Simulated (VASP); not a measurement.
Wanted: the native input for a VASP 6.6.1 run.

```
Task                   : single point
Functional             : LDA
Potentials or basis    : VASP PAW LDA potentials, release 64 (Co_sv, Mo_sv)
Cutoff                 : 690 eV
k mesh                 : 14 × 14 × 8
Occupations            : fermi-dirac, width 0.05 eV
Spin                   : no spin polarisation
Dipole correction      : no
Further INCAR settings : ALGO = Normal; EDIFF = 1e-06; NBANDS = 22
```

The structure of CoMo lies in POSCAR:

```
CoMo
1.0
    2.6492423353      0.0000000000      0.0000000000
   -1.3246211676      2.2943111632      0.0000000000
    0.0000000000      0.0000000000      4.1126955191
Co Mo
1 1
Direct
    0.6666666667      0.3333333333      0.5000000000
    0.3333333333      0.6666666667      0.0000000000
```

One way to write it, as run:

INCAR

```
PREC = Accurate
ENCUT = 690
EDIFF = 1E-6
ISMEAR = -1
SIGMA = 0.05
LREAL = F
LASPH = T
NELM = 120
ALGO = Normal
ISIF = 2
LWAVE = F
LCHARG = F
GGA = CA
NBANDS = 22
GGA_COMPAT = F
```

KPOINTS

```
Automatic mesh
0
Gamma
  14 14 8
```

Potentials or basis: VASP PAW LDA potentials, release 64 (Co_sv, Mo_sv).

Run with:

```bash
$ cat potpaw_LDA.64/Co_sv/POTCAR potpaw_LDA.64/Mo_sv/POTCAR > POTCAR
$ mpirun -np 1 vasp_std > vasp.out
```

Results of the run:

```yaml
Pressure: 0.0 GPa
Band_gap_on_the_k_mesh: zero (an odd number of electrons rules out a gap without spin polarisation)
```

Caveat: the run has no spin polarisation.

Run time: 34 s on 1 thread of Intel(R) Xeon(R) 6975P-C (Granite Rapids), on a shared host, peak memory 0.21 GiB.
